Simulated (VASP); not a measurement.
A run of VASP 6.6.1:

INCAR

```
SYSTEM = Sn
ALGO = Normal
EDIFF = 1E-6
EDIFFG = -0.04
ENCUT = 600
GGA = PE
IBRION = 2
ISIF = 3
ISMEAR = 0
LASPH = .True.
LCHARG = .False.
LREAL = .False.
LWAVE = .False.
NELM = 60
NSW = 90
PREC = Accurate
SIGMA = 0.1
```

Contents of KPOINTS:

```
k-points
0
Gamma
  6 6 2
  0 0 0
```

POSCAR

```
Sn
1.0
    3.7871474704      0.0000000000      0.0000000000
   -1.8935737352      3.2797659173      0.0000000000
    0.0000000000      0.0000000000     12.2142980722
Sn
4
Direct
    0.0000000000      0.0000000000      0.0000000000
    0.0000000000      0.0000000000      0.5000000000
    0.3333333333      0.6666666667      0.7500000000
    0.6666666667      0.3333333333      0.2500000000
```

Potentials or basis: VASP PAW PBE potentials, release 64 (Sn_d).

Run with:

```sh
$ cat potpaw_PBE.64/Sn_d/POTCAR > POTCAR
$ mpirun -np 1 vasp_std > vasp.out
```

Hardware: 1 thread of Intel(R) Xeon(R) 6975P-C (Granite Rapids), with other jobs on the host.

**Question.** How long does it take, and how much memory?

**Answer.** It took 2.5 min on 1 thread of Intel(R) Xeon(R) 6975P-C (Granite Rapids) (shared host), peak memory 0.32 GiB. Counts: scf iterations 56, k points 14, ion steps 6.
